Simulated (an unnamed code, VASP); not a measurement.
# One calculation of Rh, two programs

The input INCAR:

```
  ALGO = Normal
  EDIFF = 1E-6
  ENCUT = 520
  GGA = CA
  ISIF = 2
  ISMEAR = -1
  LASPH = True
  LCHARG = False
  LREAL = False
  LWAVE = False
  NBANDS = 30
  NELM = 100
  PREC = Accurate
  SIGMA = 0.08
```

KPOINTS

```
k-points
0
Gamma
  16 16 6
```

The input POSCAR:

```
Rh
1.0
    0.0000000000      1.8772712008     -1.8772712008
   -1.8772712008      0.0000000000      1.8772712008
    3.7545424016      3.7545424016      3.7545424016
Rh
3
Direct
    0.0000000000      0.0000000000      0.0000000000
    0.3333333330      0.6666666670      0.3333333330
    0.6666666670      0.3333333330      0.6666666670
```

Input for the unnamed code:

```yaml
crystal:
  lattice:
    - [0.0, 1.8772712008, -1.8772712008]
    - [-1.8772712008, 0.0, 1.8772712008]
    - [3.7545424016, 3.7545424016, 3.7545424016]
  atoms:
    - { symbol: Rh, position: [0.0, 0.0, 0.0] }
    - { symbol: Rh, position: [0.333333333, 0.666666667, 0.333333333] }
    - { symbol: Rh, position: [0.666666667, 0.333333333, 0.666666667] }
kpoints:
  mp_grid: { grid: [16, 16, 6] }
scf:
  occupations: { method: fermi_dirac, width: 0.08 }
hamiltonian:
  xc: lda
  pseudopotentials: { kind: all_electron, lapw: { basis_error: 0.001 } }
output:
  forces: true
  stress: true
  eigenvalues: true
```

Alike in both runs: task single point; functional LDA; k mesh 16 × 16 × 6; occupations fermi-dirac, width 0.08 eV; no spin polarisation.

|  | VASP | unnamed code |
| --- | --- | --- |
| version | VASP 6.6.1 | unnamed code |
| potentials or method | VASP PAW LDA potentials, release 64 (Rh_pv), cutoff 520 eV | all-electron LAPW, scalar-relativistic |

```csv
,VASP,unnamed code,unnamed code less VASP
pressure (GPa),0.9,0.1,-0.88
```

LDA's correlation is that of Perdew and Zunger in VASP and of Perdew and Wang (1992) in the unnamed code. The unnamed code ran all-electron here, and VASP with PAW potentials.

Cost of the runs:

|  | unnamed code | VASP |
| --- | --- | --- |
| wall time | 67 s | not given |
| run on | 2 threads | 1 core |
| processor | Intel Xeon Platinum 8259CL (Skylake/Cascade Lake) | Intel Xeon Platinum 8488C (Sapphire Rapids) |
| launch command | `dft run input.yaml --threads 2 --pin off --max-ram 4096MiB --backend cpu --events-out ev --progress --plain --runs-dir out` | `mpirun -np 1 vasp_std > vasp.out` |

Each run was timed once on a shared host, so it is rough. A run may also have computed things that aren't shown. The unnamed code was a development build.
